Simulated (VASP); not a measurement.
Input of a VASP 6.6.1 run:

File INCAR:

```
SYSTEM = CoSi
PREC     = Accurate       ! precision mode
ENCUT    = 600            ! plane-wave cutoff, eV
EDIFF    = 1E-6           ! SCF threshold, eV
ISMEAR   = -1             ! smearing method
SIGMA    = 0.08           ! smearing width, eV
LREAL    = .FALSE.        ! projectors in reciprocal space
LASPH    = .TRUE.         ! aspherical terms in the spheres
NELM     = 80             ! most SCF steps
ALGO     = Normal         ! electronic algorithm
ISIF     = 3              ! what is computed and relaxed
LWAVE    = .FALSE.        ! write WAVECAR
LCHARG   = .FALSE.        ! write CHGCAR
GGA      = PE             ! functional
IBRION   = 2              ! ionic algorithm
NSW      = 60             ! ionic steps
EDIFFG   = -0.005         ! ionic threshold
PSTRESS  = 680.0
```

File KPOINTS:

```
regular mesh
0
G
  14 14 14
  0 0 0
```

File POSCAR:

```
CoSi
1.0
    0.0000000000      2.2273259035      2.2273259035
    2.2273259035      0.0000000000      2.2273259035
    2.2273259035      2.2273259035      0.0000000000
Co Si
1 1
Direct
    0.0000000000      0.0000000000      0.0000000000
    0.2500000000      0.2500000000      0.2500000000
```

Potentials or basis: VASP PAW PBE potentials, release 64 (Co, Si).

Command:

```console
$ cat potpaw_PBE.64/Co/POTCAR potpaw_PBE.64/Si/POTCAR > POTCAR
$ mpirun -np 1 vasp_std > vasp.out
```

(1) What does it give for the relaxed cell?

(2) What does it give for the space group after relaxing (to 0.1 Å)?

(3) What does it give for the relaxed volume?

Results:

(1) a = 3.232 Å, b = 3.232 Å, c = 3.232 Å, α = 60.00°, β = 60.00°, γ = 60.00°.

(2) F-43m (No. 216).

(3) 11.93 Å³/atom.

Caveat: the cell is relaxed towards a set pressure, so the run minimises the enthalpy, not the energy; the run has no spin polarisation.

Time and hardware: the PBE cell relaxation behind this (2 atoms in its input) took 7.3 min of wall time on one MPI rank of Intel Xeon Platinum 8175M (Skylake/Cascade Lake). The host was shared, so the time is rough.
